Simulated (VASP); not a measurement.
# BAs (R3m) in VASP: further runs, part 2 of 2

VASP 6.6.1. Earlier steps stand in the parts before.

## (3) Single point, r2SCAN (epitaxial 111 strain -1.0%)

The input, POSCAR:

```
BAs
1.0
    0.0193752667      2.3873241948      2.3873241948
    2.3873241948      0.0193752667      2.3873241948
    2.3873241948      2.3873241948      0.0193752667
B As
1 1
Direct
    0.0003425248      0.0003425248      0.0003425248
    0.2496574752      0.2496574752      0.2496574752
```

The input, INCAR.step1:

```
SYSTEM = BAs
PREC     = Accurate       ! precision mode
ENCUT    = 520            ! plane-wave cutoff, eV
ISMEAR   = 0              ! smearing method
SIGMA    = 0.01           ! smearing width, eV
LREAL    = .False.        ! projectors in reciprocal space
LASPH    = .True.         ! aspherical terms in the spheres
NELM     = 60             ! most SCF steps
NBANDS   = 11             ! bands
GGA      = PE             ! functional
ALGO     = Normal         ! electronic algorithm
EDIFF    = 1E-4           ! SCF threshold, eV
LWAVE    = .True.         ! write WAVECAR
LCHARG   = .False.        ! write CHGCAR
```

The input, INCAR.step2:

```
SYSTEM = BAs
PREC     = Accurate       ! precision mode
ENCUT    = 520            ! plane-wave cutoff, eV
EDIFF    = 1E-7           ! SCF threshold, eV
ISMEAR   = 0              ! smearing method
SIGMA    = 0.01           ! smearing width, eV
LREAL    = .False.        ! projectors in reciprocal space
LASPH    = .True.         ! aspherical terms in the spheres
NELM     = 60             ! most SCF steps
ALGO     = Normal         ! electronic algorithm
ISIF     = 2              ! what is computed and relaxed
LWAVE    = .False.        ! write WAVECAR
LCHARG   = .True.         ! write CHGCAR
METAGGA  = R2SCAN         ! meta-GGA
LMIXTAU  = .True.       
LELF     = .True.         ! ELF
LVHAR    = .True.       
NBANDS   = 11             ! bands
ISTART   = 1
```

The input, KPOINTS:

```
regular mesh
0
Gamma
  10 10 10
  0 0 0
```

Potentials or basis: VASP PAW PBE potentials, release 64 (B, As).

Started as:

```
$ cat potpaw_PBE.64/B/POTCAR potpaw_PBE.64/As/POTCAR > POTCAR
$ cp INCAR.step1 INCAR
$ mpirun -np 1 vasp_std > vasp.out
$ cp INCAR.step2 INCAR
$ mpirun -np 1 vasp_std > vasp.out
```

OUTCAR:

```text
SYSTEM = BAs
   PREC = Accurate
   ENCUT = 520
   EDIFF = 1E-7
   ISMEAR = 0
   LREAL = .False.
   LASPH = .True.
   NELM = 60
   ISIF = 2
   METAGGA = R2SCAN
   ISTART = 1

 ion  position               nearest neighbor table
   1  0.000  0.000  0.000-   2 2.06   2 2.06   2 2.06   2 2.07
   2  0.250  0.250  0.250-   1 2.06   1 2.06   1 2.06   1 2.07

  LATTYP: Found a trigonal (rhomboedric) cell.
 ALAT       =     3.3762418490
 COS(alpha) =     0.5080991589

  Lattice vectors:

[... 525 lines left out ...]

  FORCE on cell =-STRESS in cart. coord.  units (eV):
  Direction    XX          YY          ZZ          XY          YZ          ZX
  --------------------------------------------------------------------------------------
  -------------------------------------------------------------------------------------
  Total        0.4932286      0.4932286      0.4932286     -0.2244297     -0.2244297     -0.2244297
  in kB       29.3977409     29.3977409     29.3977409    -13.3766108    -13.3766108    -13.3766108
  external PRESSURE =      29.3977409 kB  Pullay stress =       0.0000000 kB

 VOLUME and BASIS-vectors are now :
 -----------------------------------------------------------------------------
  energy-cutoff  :      520.00
  volume of cell :       26.88
      direct lattice vectors                 reciprocal lattice vectors
     0.019375267  2.387324195  2.387324195    -0.212006588  0.210299817  0.210299817
     2.387324195  0.019375267  2.387324195     0.210299817 -0.212006588  0.210299817
     2.387324195  2.387324195  0.019375267     0.210299817  0.210299817 -0.212006588

 POSITION                                       TOTAL-FORCE (eV/Angst)
 -----------------------------------------------------------------------------------
      0.00164      0.00164      0.00164         0.001479      0.001479      0.001479
      1.19686      1.19686      1.19686        -0.001479     -0.001479     -0.001479
 -----------------------------------------------------------------------------------
    total drift:                               -0.000119     -0.000119     -0.000119

  FREE ENERGIE OF THE ION-ELECTRON SYSTEM (eV)
  ---------------------------------------------------
  free  energy   TOTEN  =       -22.2484499136 eV

  energy  without entropy=      -22.2484499136  energy(sigma->0) =      -22.24844991
```

OUTCAR.step1:

```text
SYSTEM = BAs
   PREC = Accurate
   ENCUT = 520
   ISMEAR = 0
   LREAL = .False.
   LASPH = .True.
[... 559 lines left out ...]
      0.00164      0.00164      0.00164         0.008498      0.008498      0.008498
      1.19686      1.19686      1.19686        -0.008498     -0.008498     -0.008498
 -----------------------------------------------------------------------------------
    total drift:                               -0.000201     -0.000201     -0.000201

  FREE ENERGIE OF THE ION-ELECTRON SYSTEM (eV)
  ---------------------------------------------------
  free  energy   TOTEN  =       -11.3934143143 eV

  energy  without entropy=      -11.3934143143  energy(sigma->0) =      -11.39341431
```

OSZICAR.step1:

```text
N       E                     dE             d eps       ncg     rms          rms(c)
DAV:   1     0.125393181575E+02    0.12539E+02   -0.38655E+03  2552   0.651E+02
DAV:   2    -0.113147841240E+02   -0.23854E+02   -0.22870E+02  3310   0.105E+02
DAV:   3    -0.120579600438E+02   -0.74318E+00   -0.74138E+00  3158   0.171E+01
DAV:   4    -0.120599822729E+02   -0.20222E-02   -0.20222E-02  2800   0.101E+00
DAV:   5    -0.120599852520E+02   -0.29791E-05   -0.29791E-05  3075   0.417E-02    0.503E+00
DAV:   6    -0.114629148587E+02    0.59707E+00   -0.16241E+00  2744   0.522E+00    0.244E+00
DAV:   7    -0.113999449024E+02    0.62970E-01   -0.20492E-01  3005   0.221E+00    0.996E-01
DAV:   8    -0.113929535270E+02    0.69914E-02   -0.20648E-02  2948   0.820E-01    0.999E-02
DAV:   9    -0.113932547840E+02   -0.30126E-03   -0.76589E-04  2930   0.162E-01    0.602E-02
DAV:  10    -0.113934084426E+02   -0.15366E-03   -0.18967E-04  2723   0.842E-02    0.123E-02
DAV:  11    -0.113934143143E+02   -0.58717E-05   -0.52023E-06  1336   0.156E-02
   1 F= -.11393414E+02 E0= -.11393414E+02  d E =-.126350E-25
```

Wall time 92 s (1 thread of Intel Xeon 6975P-C (Granite Rapids), shared host); peak memory 0.18 GiB.

Results:

* Free energy: -22.2484 eV
* Pressure: 2.9 GPa
* Band gap on the k mesh: 1.31 eV (least direct gap 3.28 eV)

Forces in eV/Å, atoms in the order of the input:
```
B    0.001  0.001  0.001
As  -0.001 -0.001 -0.001
```

Caveat: the cell differs from its parent crystal (epitaxial 111 strain -1.0%); the PAW data sets were made with another functional, which shifts forces and pressure a little. A k mesh can miss the band edges.

## (4) Single point, r2SCAN (epitaxial 111 strain +1.0%)

The input, POSCAR:

```
BAs
1.0
   -0.0190848227      2.3967014574      2.3967014574
    2.3967014574     -0.0190848227      2.3967014574
    2.3967014574      2.3967014574     -0.0190848227
B As
1 1
Direct
   -0.0003075408     -0.0003075408     -0.0003075408
    0.2503075408      0.2503075408      0.2503075408
```

The input, INCAR.step1:

```
  ALGO = Normal
  EDIFF = 1E-4
  ENCUT = 520
  GGA = PE
  ISMEAR = 0
  LASPH = T
  LCHARG = F
  LREAL = F
  LWAVE = T
  NBANDS = 11
  NELM = 100
  PREC = Accurate
  SIGMA = 0.01
```

The input, INCAR.step2:

```
  ALGO = Normal
  EDIFF = 1E-6
  ENCUT = 520
  ISIF = 2
  ISMEAR = 0
  ISTART = 1
  LASPH = T
  LCHARG = F
  LMIXTAU = T
  LREAL = F
  LWAVE = F
  METAGGA = R2SCAN
  NBANDS = 11
  NELM = 100
  PREC = Accurate
  SIGMA = 0.01
```

The input, KPOINTS:

```
k-points
0
Gamma
  10 10 10
```

Started as:

```
$ cat potpaw_PBE.64/B/POTCAR potpaw_PBE.64/As/POTCAR > POTCAR
$ cp INCAR.step1 INCAR
$ mpirun -np 1 vasp_std > vasp.out
$ cp INCAR.step2 INCAR
$ mpirun -np 1 vasp_std > vasp.out
```

It took 78 s on 1 thread of Intel Xeon 6975P-C (Granite Rapids), shared host; peak memory 0.18 GiB.

The run converged. Its results:

| Quantity | Value |
| --- | --- |
| Free energy | -22.2506 eV |
| Pressure | -2.2 GPa |
| Band gap on the k mesh | 1.33 eV (least direct gap 3.30 eV) |

Forces in eV/Å, atoms in the order of the input:
```
B   -0.001 -0.001 -0.001
As   0.001  0.001  0.001
```

Stress tensor (GPa, compression positive):
```
-2.20  1.21  1.21
 1.21 -2.20  1.21
 1.21  1.21 -2.20
```

Levels at points of the mesh, in eV from the valence-band top:
```tsv
k point	band 1	band 2	band 3	band 4	band 5	band 6	band 7	band 8	band 9
(0.00, 0.00, 0.00)	-16.00	-0.08	-0.08	0.00	3.30	3.30	3.47	4.83	10.21
(0.50, 0.00, 0.00)	-13.09	-9.13	-1.94	-1.91	2.84	4.95	5.05	9.50	13.39
(0.50, 0.50, 0.00)	-11.66	-8.99	-4.33	-4.21	1.53	1.72	11.85	11.91	13.63
(0.50, 0.50, 0.50)	-12.97	-9.12	-2.03	-2.03	2.62	4.91	4.91	9.40	13.44
```

Caveat: the cell differs from its parent crystal (epitaxial 111 strain +1.0%); the PAW data sets were made with another functional, which shifts forces and pressure a little. A k mesh can miss the band edges.

## (5) The runs side by side

```csv
cell,gap on the mesh (eV),pressure (GPa)
"a = 3.370 Å, angles 58.9°, 2 atoms, epitaxial 111 strain -2.0%",1.23,5.9
"a = 3.376 Å, angles 59.5°, 2 atoms, epitaxial 111 strain -1.0%",1.31,2.9
"a = 3.390 Å, angles 60.5°, 2 atoms, epitaxial 111 strain +1.0%",1.33,-2.2
```

Alike in all rows: task single point; level r2SCAN; potentials or basis VASP PAW PBE potentials, release 64 (B, As); no spin polarisation; k mesh 10 × 10 × 10; cutoff (eV) 520; smearing gaussian 0.01 eV.

Caveats: the PAW data sets were made with another functional, which shifts forces and pressure a little; the cell stands under pressure (at least some runs).

Total energies depend on the potentials used, so only differences within one code and one set of settings carry meaning.
